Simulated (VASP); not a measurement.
# AgI in VASP: further runs, part 2 of 2

VASP 6.6.1. The steps go on from the part before.

## 5. Single point, PBE (uniaxial x strain -0.5%)

INCAR

```
  PREC = Accurate
  ENCUT = 500
  EDIFF = 1E-6
  ISMEAR = -1
  SIGMA = 0.02
  LREAL = F
  LASPH = T
  NELM = 120
  ALGO = Normal
  ISIF = 2
  LWAVE = F
  LCHARG = F
  GGA = PE
  NBANDS = 26
  GGA_COMPAT = F
```

KPOINTS

```
Automatic mesh
0
Gamma
  6 6 4
```

POSCAR

```
AgI
1.0
    4.6276173980      0.0000000000      0.0000000000
   -2.3138086990      4.0277730911      0.0000000000
    0.0000000000      0.0000000000      7.5992967090
Ag I
2 2
Direct
    0.3331736915      0.6663473829      0.0002502471
    0.6668263085      0.3336526171      0.5002502471
    0.3342816631      0.6685633263      0.3747497529
    0.6657183369      0.3314366737      0.8747497529
```

Potentials or basis: VASP PAW PBE potentials, release 64 (Ag, I).

Started as:

```sh
> cat potpaw_PBE.64/Ag/POTCAR potpaw_PBE.64/I/POTCAR > POTCAR
> mpirun -np 1 vasp_std > vasp.out
```

OUTCAR:

```text
PREC = Accurate
   ENCUT = 500
   EDIFF = 1E-6
   ISMEAR = -1
   LREAL = F
   LASPH = T
   NELM = 120
   ISIF = 2
   GGA = PE

 ion  position               nearest neighbor table
   1  0.333  0.666  0.000-   4 2.84   4 2.84   4 2.84   3 2.85
   2  0.667  0.334  0.500-   3 2.84   3 2.84   3 2.84   4 2.85
   3  0.334  0.669  0.375-   2 2.84   2 2.84   2 2.84   1 2.85
   4  0.666  0.331  0.875-   1 2.84   1 2.84   1 2.84   2 2.85

  LATTYP: Found a base centered orthorhombic cell.
 ALAT       =     4.6276173980
 B/A-ratio  =     1.7407545805
 C/A-ratio  =     1.6421618417

  Lattice vectors:

 A1 = (   2.3138086990,  -4.0277730911,   0.0000000000)
 A2 = (   2.3138086990,   4.0277730911,   0.0000000000)
 A3 = (   0.0000000000,   0.0000000000,   7.5992967090)

Analysis of symmetry for initial positions (statically):
=====================================================================
 Subroutine PRICEL returns:
 Original cell was already a primitive cell.

 Routine SETGRP: Setting up the symmetry group for a
 base centered orthorhombic supercell.

 Subroutine GETGRP returns: Found  4 space group operations
 (whereof  2 operations were pure point group operations)
 out of a pool of  8 trial point group operations.

The static configuration has the point symmetry C_1h.
 The point group associated with its full space group is C_2v.

Analysis of symmetry for dynamics (positions and initial velocities):
=====================================================================
 Subroutine PRICEL returns:
 Original cell was already a primitive cell.

 Routine SETGRP: Setting up the symmetry group for a
 base centered orthorhombic supercell.

 Subroutine GETGRP returns: Found  4 space group operations
 (whereof  2 operations were pure point group operations)
 out of a pool of  8 trial point group operations.

The dynamic configuration has the point symmetry C_1h.
 The point group associated with its full space group is C_2v.

 Subroutine INISYM returns: Found  4 space group operations
 (whereof  2 operations are pure point group operations),
 and found     1 'primitive' translations

----------------------------------------------------------------------------------------

                                     Primitive cell

  volume of cell :     141.6432

  direct lattice vectors                    reciprocal lattice vectors
     4.627617398  0.000000000  0.000000000     0.216093924  0.124138075  0.000000000
    -2.313808699  4.027773091  0.000000000     0.000000000  0.248276151  0.000000000
     0.000000000  0.000000000  7.599296709     0.000000000  0.000000000  0.131591125

  length of vectors
     4.627617398  4.645069081  7.599296709     0.249212451  0.248276151  0.131591125

  position of ions in fractional coordinates (direct lattice)
     0.333173692  0.666347383  0.000250247
     0.666826308  0.333652617  0.500250247
     0.334281663  0.668563326  0.374749753
     0.665718337  0.331436674  0.874749753

  ion indices of the primitive-cell ions
   primitive index   ion index
                 1           1
                 2           2
                 3           3
                 4           4

----------------------------------------------------------------------------------------

 KPOINTS: Automatic mesh

Automatic generation of k-mesh.
 Grid dimensions read from file:
 generate k-points for:    6    6    4

 Generating k-lattice:

  Cartesian coordinates                     Fractional coordinates (reciprocal lattice)
     0.036015654  0.020689679  0.000000000     0.166666667  0.000000000  0.000000000
     0.000000000  0.041379358  0.000000000     0.000000000  0.166666667  0.000000000
     0.000000000  0.000000000  0.032897781     0.000000000  0.000000000  0.250000000

  Length of vectors
     0.041535408  0.041379358  0.032897781

  Shift w.r.t. Gamma in fractional coordinates (k-lattice)
     0.000000000  0.000000000  0.000000000

 Subroutine IBZKPT returns following result:
 ===========================================

 Found     39 irreducible k-points:

 Following reciprocal coordinates:
            Coordinates               Weight
  0.000000  0.000000  0.000000      1.000000
  0.166667  0.000000  0.000000      4.000000
  0.333333  0.000000  0.000000      4.000000
  0.500000  0.000000  0.000000      2.000000
  0.000000  0.166667  0.000000      2.000000
  0.166667  0.166667  0.000000      4.000000
[... 16 lines left out ...]
  0.000000  0.333333  0.250000      4.000000
  0.166667  0.333333  0.250000      8.000000
 [... further k-points ...]
   k-points           NKPTS =     39   k-points in BZ     NKDIM =     39   number of bands    NBANDS=     26
   number of dos      NEDOS =    301   number of ions     NIONS =      4
   total plane-waves  NPLWV =  72576
   dimension x,y,z NGX =    36 NGY =   36 NGZ =   56
   dimension x,y,z NGXF=    72 NGYF=   72 NGZF=  112
   ions per type =               2   2
   NGX,Y,Z   is equivalent  to a cutoff of  12.93, 12.88, 12.25 a.u.
   NGXF,Y,Z  is equivalent  to a cutoff of  25.87, 25.77, 24.50 a.u.
 SYSTEM =  unknown system
   PREC   = accura    normal or accurate (medium, high low for compatibility)
   ISTART =      0    job   : 0-new  1-cont  2-samecut
   ICHARG =      2    charge: 1-file 2-atom 10-const
   ISPIN  =      1    spin polarized calculation?
   LNONCOLLINEAR =      F non collinear calculations
   LSORBIT =      F    spin-orbit coupling
   LASPH  =      T    aspherical Exc in radial PAW
   ENCUT  =  500.0 eV  36.75 Ry    6.06 a.u.   8.44  8.47 13.86*2*pi/ulx,y,z
   NELM   =    120;   NELMIN=  2; NELMDL= -5     # of ELM steps
   EDIFF  = 0.1E-05   stopping-criterion for ELM
   LREAL  =      F    real-space projection
   EDIFFG = 0.1E-04   stopping-criterion for IOM
   NSW    =      0    number of steps for IOM
   IBRION =     -1    ionic relax: 0-MD 1-quasi-New 2-CG
   NFREE  =      0    steps in history (QN), initial steepest desc. (CG)
   ISIF   =      2    stress and relaxation
   ISYM   =      2    0-nonsym 1-usesym 2-fastsym
   POTIM  = 0.5000    time-step for ionic-motion
   TEBEG  =    0.0;   TEEND  =   0.0 temperature during run
   PSTRESS=    0.0 pullay stress
   NELECT =      36.0000    total number of electrons
   NUPDOWN=      -1.0000    fix difference up-down
   EMIN   =  10.00;   EMAX   =-10.00  energy-range for DOS
   EFERMI =   0.00;   METHOD = LEGACY
   ISMEAR =    -1;   SIGMA  =   0.02  broadening in eV -4-tet -1-fermi 0-gaus
   EFERMI_NEDOS =   21; number of points for ismear=-14 and -15
   IALGO  =     38    algorithm
   IMIX   =      4    mixing-type and parameters
     AMIX     =   0.40;   BMIX     =  1.00
     AMIX_MAG =   1.60;   BMIX_MAG =  1.00
  volume/ion in A,a.u.               =      35.41       238.96
  Fermi-wavevector in a.u.,A,eV,Ry     =   1.036996  1.959638 14.631169  1.075361
  Thomas-Fermi vector in A             =   2.171413
   LORBIT       =      0    0 simple, 1 ext, 2 COOP (PROOUT), +10 PAW based schemes
   GGA     = PE    functional components
   LHFCALC =     F    Hartree Fock is set to
   AEXX    =    0.0000 exact exchange contribution
   IVDW    =     0    specifies the selected vdW correction
   LEPSILON=     F    determine dielectric tensor
   LRPA    =     F    only Hartree local field effects (RPA)
 non-spin polarized calculation
  energy-cutoff  :      500.00
  volume of cell :      141.64
 maximum number of plane-waves:      3633
 NGX is ok and might be reduce to    36
   NGX = 17   NGY = 17   NGZ = 27

 number of electron      36.0000004 magnetization

 Free energy of the ion-electron system (eV)
  ---------------------------------------------------
  ext. energy  EPLUGINS =         0.00000000
  ---------------------------------------------------
  free energy    TOTEN  =        -9.57164916 eV

  energy without entropy =       -9.57164916  energy(sigma->0) =       -9.57164916

 E-fermi :   3.1899     XC(G=0):  -8.2722

 val. band max:        2.7698725781   @ k =   0.0000   0.0000   0.0000
 cond. band min:       4.1335875103   @ k =   0.0000   0.0000   0.0000
 fundamental gap:      1.3637149321
 Fermi energy:         3.1899369851

 k-point     1 :       0.0000    0.0000    0.0000
  band No.  band energies     occupation
      1      -9.8596      2.00000
      2      -9.5947      2.00000
      3      -1.2430      2.00000
      4      -1.2394      2.00000
      5      -1.2349      2.00000
      6      -1.1598      2.00000
[... 18 lines left out ...]
     25       9.4517      0.00000
     26      10.0342      0.00000
[... 644 lines left out ...]
      4      -1.2412      2.00000
      5      -1.0844      2.00000
      6      -0.9727      2.00000
[... 18 lines left out ...]
     25      10.2391      0.00000
     26      10.8239      0.00000

 [... further k-points ...]
[... 5 lines left out ...]
  --------------------------------------------------------------------------------------
  -------------------------------------------------------------------------------------
  Total        0.6761507      0.6282810      0.6231813      0.0000000      0.0000000      0.0000000
  in kB        7.6481828      7.1067110      7.0490263      0.0000000      0.0000000      0.0000000
  external PRESSURE =       7.2679734 kB  Pullay stress =       0.0000000 kB

 VOLUME and BASIS-vectors are now :
 -----------------------------------------------------------------------------
  energy-cutoff  :      500.00
  volume of cell :      141.64
      direct lattice vectors                 reciprocal lattice vectors
     4.627617398  0.000000000  0.000000000     0.216093924  0.124138075  0.000000000
    -2.313808699  4.027773091  0.000000000     0.000000000  0.248276151  0.000000000
     0.000000000  0.000000000  7.599296709     0.000000000  0.000000000  0.131591125

 POSITION                                       TOTAL-FORCE (eV/Angst)
 -----------------------------------------------------------------------------------
      0.00000      2.68390      0.00190         0.000000      0.000789      0.003138
      2.31381      1.34388      3.80155         0.000000     -0.000789      0.003138
     -0.00000      2.69282      2.84783         0.000000      0.000239     -0.003138
      2.31381      1.33495      6.64748         0.000000     -0.000239     -0.003138
 -----------------------------------------------------------------------------------
    total drift:                               -0.000000     -0.000000     -0.001059

  FREE ENERGIE OF THE ION-ELECTRON SYSTEM (eV)
  ---------------------------------------------------
  free  energy   TOTEN  =        -9.5716491557 eV

  energy  without entropy=       -9.5716491557  energy(sigma->0) =       -9.57164916
```

stdout:

```text
POSCAR found type information on POSCAR AgI
 POSCAR found :  2 types and       4 ions
 scaLAPACK will be used
 LDA part: xc-table for (Slater+PW92), standard interpolation
 POSCAR, INCAR and KPOINTS ok, starting setup
 FFT: planning ... GRIDC
 FFT: planning ... GRID_SOFT
 FFT: planning ... GRID
 WAVECAR not read
 entering main loop
```

Run time: 66 s. Hardware: 1 thread of Intel Xeon 6975P-C (Granite Rapids), shared host; peak memory 0.32 GiB.

Results:

- Free energy: -9.5716 eV
- Pressure: 0.7 GPa
- Largest force: 0.003 eV/Å
- Band gap on the k mesh: 1.36 eV

Forces in eV/Å, atoms in the order of the input:
```
Ag   0.000  0.001  0.003
Ag   0.000 -0.001  0.003
I    0.000  0.000 -0.003
I    0.000  0.000 -0.003
```

Caveat: the cell differs from its parent crystal (uniaxial x strain -0.5%); spin-orbit coupling is left out, which moves the levels of the heavy elements.

## 6. The runs side by side

| level | cell | cutoff (eV) | smearing | gap on the mesh (eV) | pressure (GPa) |
| --- | --- | --- | --- | --- | --- |
| r2SCAN | a = 4.651, b = 4.651, c = 7.599 Å, angles 90.0, 90.0, 120.0°, 4 atoms, atomic positions A | 550 | gaussian 0.01 eV | 1.83 | -0.1 |
| r2SCAN | a = 4.651, b = 4.651, c = 7.637 Å, angles 90.0, 90.0, 120.0°, 4 atoms, atomic positions A | 550 | gaussian 0.01 eV | 1.83 | -0.3 |
| r2SCAN | a = 4.674, b = 4.674, c = 7.552 Å, angles 90.0, 90.0, 120.0°, 4 atoms, atomic positions B | 550 | gaussian 0.01 eV | 1.84 | -0.2 |
| PBE | a = 4.628, b = 4.645, c = 7.599 Å, angles 90.0, 90.0, 119.9°, 4 atoms, atomic positions A | 500 | fermi-dirac 0.02 eV | 1.36 | 0.7 |

Alike in all rows: task single point; potentials or basis VASP PAW PBE potentials, release 64 (Ag, I); no spin polarisation; k mesh 6 × 6 × 4.

Caveats: spin-orbit coupling is left out, which moves the levels of the heavy elements; the PAW data sets were made with another functional, which shifts forces and pressure a little (at least some runs).

Absolute energies hang on the potentials; compare differences alone.
